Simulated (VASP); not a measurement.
Input of a VASP 6.6.1 run:

File INCAR:

```
SYSTEM = NaCl
PREC     = Accurate       ! precision mode
ENCUT    = 500            ! plane-wave cutoff, eV
EDIFF    = 1E-6           ! SCF threshold, eV
ISMEAR   = 0              ! smearing method
SIGMA    = 0.1            ! smearing width, eV
LREAL    = .False.        ! projectors in reciprocal space
LASPH    = .True.         ! aspherical terms in the spheres
NELM     = 120            ! most SCF steps
ALGO     = Normal         ! electronic algorithm
ISIF     = 2              ! what is computed and relaxed
LWAVE    = .False.        ! write WAVECAR
LCHARG   = .False.        ! write CHGCAR
GGA      = CA             ! functional
NBANDS   = 22             ! bands
GGA_COMPAT= .False.
```

File KPOINTS:

```
regular mesh
0
Gamma
  6 6 4
  0 0 0
```

The input POSCAR:

```
NaCl
1.0
   -3.8530930768      0.0000000000      0.0000000000
    0.0000000000     -3.8530930768      0.0000000000
    0.0000000000      0.0000000000      5.4824182805
Na Cl
2 2
Direct
    0.0000000000      0.0000000000      0.0000000000
    0.5000000000      0.5000000000      0.5000000000
    0.5000000000      0.5000000000      0.0000000000
    0.0000000000      0.0000000000      0.5000000000
```

Potentials or basis: VASP PAW LDA potentials, release 64 (Na_pv, Cl).

Launch:

```bash
$ cat potpaw_LDA.64/Na_pv/POTCAR potpaw_LDA.64/Cl/POTCAR > POTCAR
$ mpirun -np 1 vasp_std > vasp.out
```

(1) Estimate the pressure.

(2) Predict the band gap on the k mesh.

Results:

(1) 0.0 GPa.

(2) 5.09 eV.

Time and hardware: the LDA single point behind this (4 atoms in its input) took 33 s (wall time) on one MPI rank of Intel Xeon 8481C. The host was shared, so the time is rough.
